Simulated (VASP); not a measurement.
Input of a VASP 6.6.1 run:

File INCAR:

```
PREC = Accurate
ENCUT = 520
EDIFF = 1E-6
ISMEAR = 0
SIGMA = 0.05
LREAL = False
LASPH = True
NELM = 60
ALGO = Normal
ISIF = 2
LWAVE = False
LCHARG = True
GGA = PE
LELF = True
LVHAR = True
NBANDS = 24
```

File KPOINTS:

```
regular mesh
0
Gamma
  8 8 8
```

POSCAR

```
YRe3
1.0
    4.1143635288      0.0000000000      0.0000000000
    0.0000000000      4.1143635288      0.0000000000
    0.0000000000      0.0000000000      4.1143635288
Y Re
1 3
Direct
    0.0000000000      0.0000000000      0.0000000000
    0.0000000000      0.5000000000      0.5000000000
    0.5000000000      0.5000000000      0.0486101917
    0.5000000000      0.0000000000      0.5000000000
```

Potentials or basis: VASP PAW PBE potentials, release 64 (Y_sv, Re).

Launch:

```console
$ cat potpaw_PBE.64/Y_sv/POTCAR potpaw_PBE.64/Re/POTCAR > POTCAR
$ mpirun -np 1 vasp_std > vasp.out
```

Problem. What does it give for the pressure?

Solution. 1.1 GPa.

Problem. What does it give for the largest force?

Solution. 0.882 eV/Å.

Forces on the atoms (eV/Å):
```
Y    0.000  0.000 -0.552
Re   0.000  0.000 -0.165
Re   0.000  0.000  0.882
Re   0.000  0.000 -0.165
```

Caveat: the cell differs from its parent crystal (atom 3 (Re) moved 0.2 Å along z).

Timing: the PBE single point behind this (4 atoms in its input) took 49 s of wall time on one MPI rank of Intel Xeon 6975P-C (Granite Rapids). The host was shared with other jobs, which can slow a run.
